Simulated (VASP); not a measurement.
Set up this calculation in VASP 6.6.1, as the native input.

```yaml
Task: single point
Functional: PBEsol
Potentials_or_basis: VASP PAW PBE potentials, release 64 (Al, Cu)
Cutoff: 520 eV
k_mesh: 5 × 4 × 5
Occupations: gaussian, width 0.1 eV
Spin: no spin polarisation
Dipole_correction: no
Further_INCAR_settings: ALGO = Normal; EDIFF = 1e-06; NBANDS = 36; ISYM = 0
```

The structure of Al2Cu lies in POSCAR:

```
Al2Cu
1.0
    4.8325597829      0.9353749036      0.0738622025
    0.9407833722      6.0839669548      0.8158056726
    0.0311501503      0.6525567488      4.7043392553
Al Cu
6 3
Direct
    0.4117387589      0.1444173618      0.5173072855
    0.2469779100      0.6064760641      0.4833434943
    0.8181652619      0.3682296483      0.5310601829
    0.1021603410      0.8842161785      0.8747140644
    0.1028804337      0.3464669619      0.0035463081
    0.6071960402      0.8417466809      0.1475216744
    0.5418887836      0.4520636755      0.0444710750
    0.9338256492      0.0266145905      0.3257929591
    0.7348960361      0.7321342220      0.6856310066
```

The input as run:

INCAR

```
SYSTEM = Al2Cu
  PREC = Accurate
  ENCUT = 520
  EDIFF = 1E-6
  ISMEAR = 0
  SIGMA = 0.1
  LREAL = .False.
  LASPH = .True.
  NELM = 100
  ALGO = Normal
  ISIF = 2
  LWAVE = .False.
  LCHARG = .False.
  GGA = PS
  NBANDS = 36
  ISYM = 0
```

KPOINTS

```
regular mesh
0
Gamma
  5 4 5
  0 0 0
```

Potentials or basis: VASP PAW PBE potentials, release 64 (Al, Cu).

Launch:

```console
$ cat potpaw_PBE.64/Al/POTCAR potpaw_PBE.64/Cu/POTCAR > POTCAR
$ mpirun -np 1 vasp_std > vasp.out
```

It gave:

```json
{
  "Pressure": "0.3 GPa",
  "Largest force": "0.028 eV/Å",
  "Band gap on the k mesh": "zero (an odd number of electrons rules out a gap without spin polarisation)"
}
```

Caveat: the PAW data sets were made with another functional, which shifts forces and pressure a little.

Wall time 3.2 min on 1 thread of AMD EPYC 9R45 96-Core Processor (Zen 5), with other jobs on the host, peak memory 0.32 GiB.
